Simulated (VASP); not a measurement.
**Pt: elastic constants with PBEsol**

Crystal: Pt.

```
CELL_PARAMETERS angstrom
0.00000 1.95539 1.95539
1.95539 0.00000 1.95539
1.95539 1.95539 0.00000
ATOMIC_POSITIONS crystal
Pt 0.00000 0.00000 0.00000
```

```json
{
  "Program": "VASP 6.6.1",
  "Task": "elastic constants",
  "Functional": "PBEsol",
  "Potentials or basis": "VASP PAW PBE potentials, release 64 (Pt)",
  "Cutoff": "600 eV",
  "k mesh": "24 × 24 × 24",
  "Occupations": "fermi-dirac, width 0.1 eV",
  "Spin": "no spin polarisation",
  "Dipole correction": "no",
  "Ions in elastic constants": "relaxed",
  "Further INCAR settings": "ALGO = Normal; EDIFF = 1e-08; IBRION = 6; POTIM = 0.015; NSW = 1; ISIF = 3"
}
```

```json
{"Elastic constants C11, C12, C44": "369, 258, 93 GPa", "Voigt bulk modulus": "295 GPa"}
```

Elastic tensor in Voigt notation (GPa, in the Cartesian axes of the cell as first typed):
```
369 258 258   0   0   0
258 369 258   0   0   0
258 258 369   0   0   0
  0   0   0  93   0   0
  0   0   0   0  93   0
  0   0   0   0   0  93
```

Clamped-ion elastic tensor (GPa):
```
369 258 258   0   0   0
258 369 258   0   0   0
258 258 369   0   0   0
  0   0   0  93   0   0
  0   0   0   0  93   0
  0   0   0   0   0  93
```

Wall time 34 min on 1 thread of Intel(R) Xeon(R) Platinum 8259CL CPU @ 2.50GHz (Skylake/Cascade Lake) (shared host), peak memory 1.2 GiB.

Caveat: the cell is under stress, which shifts elastic constants; the PAW data sets were made with another functional, which shifts forces and pressure a little.
